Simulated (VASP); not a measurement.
Write the native input for VASP 6.6.1 that does the following.

| Property | Result |
| --- | --- |
| Task | single point |
| Functional | PBEsol |
| Potentials or basis | VASP PAW PBE potentials, release 64 (Si) |
| Cutoff | 400 eV |
| k mesh | 6 × 4 × 6 |
| Occupations | fermi-dirac, width 0.05 eV |
| Spin | no spin polarisation |
| Dipole correction | no |
| Further INCAR settings | ALGO = Normal; EDIFF = 1e-06; NBANDS = 16 |

The structure of Si lies in POSCAR:

```
Si
1.0
    2.7163950000     -2.7163950000      0.0000000000
    0.0000000000      0.0000000000      5.4327900000
   -2.7188356921     -2.7188356921      0.0000000000
Si
4
Direct
    0.0000000000      0.0000860000      0.0000000000
    0.0000000000      0.2499140000      0.5000000000
    0.5000000000      0.5000860000      0.5000000000
    0.5000000000      0.7499140000      0.0000000000
```

One way to write it, as run:

INCAR

```
PREC     = Accurate       # precision mode
ENCUT    = 400            # plane-wave cutoff, eV
EDIFF    = 1E-6           # SCF threshold, eV
ISMEAR   = -1             # smearing method
SIGMA    = 0.05           # smearing width, eV
LREAL    = False          # projectors in reciprocal space
LASPH    = True           # aspherical terms in the spheres
NELM     = 120            # most SCF steps
ALGO     = Normal         # electronic algorithm
ISIF     = 2              # what is computed and relaxed
LWAVE    = False          # write WAVECAR
LCHARG   = False          # write CHGCAR
GGA      = PS             # functional
NBANDS   = 16             # bands
GGA_COMPAT= False
```

KPOINTS

```
regular mesh
0
Gamma
  6 4 6
```

Potentials or basis: VASP PAW PBE potentials, release 64 (Si).

Launch:

```bash
$ cat potpaw_PBE.64/Si/POTCAR > POTCAR
$ mpirun -np 1 vasp_std > vasp.out
```

It gave:

```yaml
Pressure: 0.1 GPa
Largest_force: 0.004 eV/Å
Band_gap_on_the_k_mesh: 0.50 eV
```

Caveat: the PAW data sets were made with another functional, which shifts forces and pressure a little.

It took 22 s on 1 thread of Intel Xeon 8481C, with other jobs on the host, peak memory 0.18 GiB.
